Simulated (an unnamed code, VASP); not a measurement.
# One calculation of ZrS, two programs

File INCAR:

```
PREC = Accurate ; ENCUT = 600
EDIFF = 1E-6 ; ISMEAR = 0
SIGMA = 0.1 ; LREAL = F
LASPH = T ; NELM = 100
ALGO = Normal ; ISIF = 3
LWAVE = F ; LCHARG = F
GGA = CA ; IBRION = 2
NSW = 100 ; EDIFFG = -0.005
```

The input KPOINTS:

```
regular mesh
0
Gamma
  14 14 14
```

The input POSCAR:

```
ZrS
1.0
    0.0000000000      2.5694556084      2.5694556084
    2.5694556084      0.0000000000      2.5694556084
    2.5694556084      2.5694556084      0.0000000000
Zr S
1 1
Direct
    0.0000000000      0.0000000000      0.0000000000
    0.5000000000      0.5000000000      0.5000000000
```

Input for the unnamed code:

```yaml
crystal:
  lattice:
    - [0.0, 2.569455601, 2.569455601]
    - [2.569455601, 0.0, 2.569455601]
    - [2.569455601, 2.569455601, 0.0]
  atoms:
    - { symbol: Zr, position: [0.0, 0.0, 0.0] }
    - { symbol: S, position: [0.5, 0.5, 0.5] }
basis:
  ecutwfc: 420
kpoints:
  mp_grid: { grid: [14, 14, 14] }
hamiltonian:
  xc: lda
  pseudopotentials: { kind: paw, paw: { folder: soft_1 } }
scf:
  occupations: { method: gaussian, width: 0.1 }
output:
  forces: true
  stress: true
  eigenvalues: true
relax:
  adjacent_minimum: "off"
  f_tol: 0.005
  max_steps: 80
  cell: { stress_tol: 0.05 }
```

Alike in both runs: task relaxation of cell and atoms; functional LDA; k mesh 14 × 14 × 14; occupations gaussian, width 0.1 eV; no spin polarisation.

|  | VASP | unnamed code |
| --- | --- | --- |
| version | VASP 6.6.1 | unnamed code |
| potentials or method | VASP PAW LDA potentials, release 64 (Zr_sv, S), cutoff 600 eV | scalar-relativistic, plane waves, PAW |
| valence electrons in the cell | 18 | 18 |

VASP gave:

```
gap on the k mesh at the Fermi level, each at its own relaxed structure (eV) : none
relaxed volume (Å³/atom)                                                     : 16.94
relaxed cell length with the largest relative difference (Å)                 : 3.632
```

Question: Estimate the unnamed code's values.

Answer: gap on the k mesh at the Fermi level, each at its own relaxed structure (eV): none; relaxed volume (Å³/atom): 16.92; relaxed cell length with the largest relative difference (Å): 3.630.

LDA's correlation is that of Perdew and Zunger in VASP and of Perdew and Wang (1992) in the unnamed code. A gap of «none» marks a metal or a gap that the smearing closes.

Noted on VASP's run: too few bands were computed for a metal, which touches its energy and stress.

Cost of the runs:

- unnamed code: 18 s of wall time on 1 thread of an Intel Xeon Platinum 8259CL (Skylake/Cascade Lake), started by `dft run input.yaml --threads 1 --pin off --max-ram 2048MiB --backend cpu --events-out ev --progress --plain --runs-dir out`.

Each time is that of a single run on a host shared with other jobs, which can slow it. The unnamed code's time covers its whole relaxation, of 4 steps. The unnamed code was a development build. These times show the scale of the cost.
